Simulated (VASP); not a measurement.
# Y (Pm-3m) in VASP: single point with LDA

Aim: the single point of Y with LDA.

Program: VASP 6.6.1. These are calculated values, not measurements. Logs are shortened: lines on timing, memory, paths and dates and some standing lists are left out, and cuts for length are marked.

### 1 The cell of the first run

Symmetry: Pm-3m, No. 221, cubic system. Conventional cell: a = 3.131 Å, b = 3.131 Å, c = 3.131 Å, α = 90.00°, β = 90.00°, γ = 90.00°. Within 4.1 Å of Y (site symmetry m-3m) lie 6 Y at 3.13 Å.

This isn't the form of Y at room conditions, which is hcp.

### 2 Single point, LDA

Contents of INCAR:

```
SYSTEM = Y
PREC     = Accurate       ! precision mode
ENCUT    = 520            ! plane-wave cutoff, eV
EDIFF    = 1E-6           ! SCF threshold, eV
ISMEAR   = 0              ! smearing method
SIGMA    = 0.15           ! smearing width, eV
LREAL    = .FALSE.        ! projectors in reciprocal space
LASPH    = .TRUE.         ! aspherical terms in the spheres
NELM     = 100            ! most SCF steps
ALGO     = Normal         ! electronic algorithm
ISIF     = 2              ! what is computed and relaxed
LWAVE    = .FALSE.        ! write WAVECAR
LCHARG   = .FALSE.        ! write CHGCAR
GGA      = CA             ! functional
NBANDS   = 12             ! bands
```

Contents of KPOINTS:

```
regular mesh
0
G
  18 18 18
  0 0 0
```

Contents of POSCAR:

```
Y
1.0
   -1.0436346030      2.0872692060      2.0872692060
    2.0872692060     -1.0436346030      2.0872692060
    2.0872692060      2.0872692060     -1.0436346030
Y
1
Direct
    0.0000000000      0.0000000000      0.0000000000
```

Potentials or basis: VASP PAW LDA potentials, release 64 (Y_sv).

Started as:

```bash
$ cat potpaw_LDA.64/Y_sv/POTCAR > POTCAR
$ mpirun -np 1 vasp_std > vasp.out
```

OUTCAR:

```text
SYSTEM = Y
   PREC = Accurate
   ENCUT = 520
   EDIFF = 1E-6
   ISMEAR = 0
   LREAL = .FALSE.
   LASPH = .TRUE.
   NELM = 100
   ISIF = 2
   GGA = CA

 ion  position               nearest neighbor table
   1  0.000  0.000  0.000-

  LATTYP: Found a simple cubic cell.
 ALAT       =     3.1309038090

  Lattice vectors:

 A1 = (  -1.0436346030,   2.0872692060,   2.0872692060)
 A2 = (   2.0872692060,  -1.0436346030,   2.0872692060)
 A3 = (   2.0872692060,   2.0872692060,  -1.0436346030)

Analysis of symmetry for initial positions (statically):
=====================================================================
 Subroutine PRICEL returns:
 Original cell was already a primitive cell.

 Routine SETGRP: Setting up the symmetry group for a
 simple cubic supercell.

 Subroutine GETGRP returns: Found 48 space group operations
 (whereof 48 operations were pure point group operations)
 out of a pool of 48 trial point group operations.

The static configuration has the point symmetry O_h .

Analysis of symmetry for dynamics (positions and initial velocities):
=====================================================================
 Subroutine PRICEL returns:
 Original cell was already a primitive cell.

 Routine SETGRP: Setting up the symmetry group for a
 simple cubic supercell.

 Subroutine GETGRP returns: Found 48 space group operations
 (whereof 48 operations were pure point group operations)
 out of a pool of 48 trial point group operations.

The dynamic configuration has the point symmetry O_h .

 Subroutine INISYM returns: Found 48 space group operations
 (whereof 48 operations are pure point group operations),
 and found     1 'primitive' translations

----------------------------------------------------------------------------------------

                                     Primitive cell

  volume of cell :      30.6909

  direct lattice vectors                    reciprocal lattice vectors
    -1.043634603  2.087269206  2.087269206    -0.106465530  0.212931060  0.212931060
     2.087269206 -1.043634603  2.087269206     0.212931060 -0.106465530  0.212931060
     2.087269206  2.087269206 -1.043634603     0.212931060  0.212931060 -0.106465530

  length of vectors
     3.130903809  3.130903809  3.130903809     0.319396590  0.319396590  0.319396590

  position of ions in fractional coordinates (direct lattice)
[... 83 lines left out ...]
   ISIF   =      2    stress and relaxation
   ISYM   =      2    0-nonsym 1-usesym 2-fastsym
   POTIM  = 0.5000    time-step for ionic-motion
   TEBEG  =    0.0;   TEEND  =   0.0 temperature during run
   PSTRESS=    0.0 pullay stress
   NELECT =      11.0000    total number of electrons
   NUPDOWN=      -1.0000    fix difference up-down
   EMIN   =  10.00;   EMAX   =-10.00  energy-range for DOS
   EFERMI =   0.00;   METHOD = LEGACY
   ISMEAR =     0;   SIGMA  =   0.15  broadening in eV -4-tet -1-fermi 0-gaus
   EFERMI_NEDOS =   21; number of points for ismear=-14 and -15
   IALGO  =     38    algorithm
   IMIX   =      4    mixing-type and parameters
     AMIX     =   0.40;   BMIX     =  1.00
     AMIX_MAG =   1.60;   BMIX_MAG =  1.00
  volume/ion in A,a.u.               =      30.69       207.11
  Fermi-wavevector in a.u.,A,eV,Ry     =   1.162883  2.197530 18.399114  1.352297
  Thomas-Fermi vector in A             =   2.299439
   LORBIT       =      0    0 simple, 1 ext, 2 COOP (PROOUT), +10 PAW based schemes
   GGA     = CA    functional components
   LHFCALC =     F    Hartree Fock is set to
   AEXX    =    0.0000 exact exchange contribution
   IVDW    =     0    specifies the selected vdW correction
   LEPSILON=     F    determine dielectric tensor
   LRPA    =     F    only Hartree local field effects (RPA)
 non-spin polarized calculation
 Gauss-broadening in eV      SIGMA  =   0.15
  energy-cutoff  :      520.00
  volume of cell :       30.69
 maximum number of plane-waves:       849
 NGX is ok and might be reduce to    24

 number of electron      10.9999999 magnetization

 Free energy of the ion-electron system (eV)
  ---------------------------------------------------
  ext. energy  EPLUGINS =         0.00000000
  ---------------------------------------------------
  free energy    TOTEN  =        -6.19731125 eV

  energy without entropy =       -6.17040824  energy(sigma->0) =       -6.18385975

 E-fermi :   3.1496     XC(G=0):  -9.8466

 val. band max:        3.1471512845   @ k =   0.3333   0.2222   0.0556
 cond. band min:       3.1572326473   @ k =   0.3889   0.0556   0.0556
 fundamental gap:      0.0100813628
 Fermi energy:         3.1496335532

 k-point     1 :       0.0000    0.0000    0.0000
  band No.  band energies     occupation
      1     -39.3772      2.00000
      2     -18.9974      2.00000
      3     -18.9974      2.00000
      4     -18.9974      2.00000
      5      -1.4593      2.00000
      6       2.3445      2.00000
      7       2.3445      2.00000
      8       9.0514      0.00000
      9       9.0514      0.00000
     10       9.0514      0.00000
     11      14.2036      0.00000
     12      14.2036      0.00000
[... 331 lines left out ...]
 k-point    24 :       0.3333    0.1111    0.0000
  band No.  band energies     occupation
      1     -39.2812      2.00000
      2     -19.7714      2.00000
      3     -19.0501      2.00000
      4     -18.9154      2.00000
      5       0.6792      2.00000
      6       3.1137      1.26518
      7       3.7297      0.00000
      8       6.3623      0.00000
      9       6.7261      0.00000
     10       8.8445      0.00000
     11      11.2774      0.00000
     12      15.0446      0.00000

 [... further k-points ...]

------------------------ aborting loop because EDIFF is reached ----------------------------------------

  FORCE on cell =-STRESS in cart. coord.  units (eV):
  Direction    XX          YY          ZZ          XY          YZ          ZX
  --------------------------------------------------------------------------------------
  -------------------------------------------------------------------------------------
  Total       -0.0102694     -0.0102694     -0.0102694      0.0000000      0.0000000     -0.0000000
  in kB       -0.5361020     -0.5361020     -0.5361020      0.0000000      0.0000000     -0.0000000
  external PRESSURE =      -0.5361020 kB  Pullay stress =       0.0000000 kB

 VOLUME and BASIS-vectors are now :
 -----------------------------------------------------------------------------
  energy-cutoff  :      520.00
  volume of cell :       30.69
      direct lattice vectors                 reciprocal lattice vectors
    -1.043634603  2.087269206  2.087269206    -0.106465530  0.212931060  0.212931060
     2.087269206 -1.043634603  2.087269206     0.212931060 -0.106465530  0.212931060
     2.087269206  2.087269206 -1.043634603     0.212931060  0.212931060 -0.106465530

 POSITION                                       TOTAL-FORCE (eV/Angst)
 -----------------------------------------------------------------------------------
      0.00000      0.00000      0.00000         0.000000     -0.000000      0.000000
 -----------------------------------------------------------------------------------
    total drift:                                0.000000      0.000000      0.000000

  FREE ENERGIE OF THE ION-ELECTRON SYSTEM (eV)
  ---------------------------------------------------
  free  energy   TOTEN  =        -6.1973112471 eV

  energy  without entropy=       -6.1704082434  energy(sigma->0) =       -6.18385975
```

stdout:

```text
POSCAR found type information on POSCAR Y
 POSCAR found :  1 types and       1 ions
 scaLAPACK will be used
 LDA part: xc-table for (Slater(with rela. corr.)+CA(PZ))
 , standard interpolation
 POSCAR, INCAR and KPOINTS ok, starting setup
 FFT: planning ... GRIDC
 FFT: planning ... GRID_SOFT
 FFT: planning ... GRID
 WAVECAR not read
 entering main loop
```

Wall time 34 s (1 thread of Intel Xeon Platinum 8488C (Sapphire Rapids), shared host); peak memory 0.21 GiB.

Results:

- Free energy: -6.1973 eV
- Pressure: -0.1 GPa
- Band gap on the k mesh: zero (an odd number of electrons rules out a gap without spin polarisation)
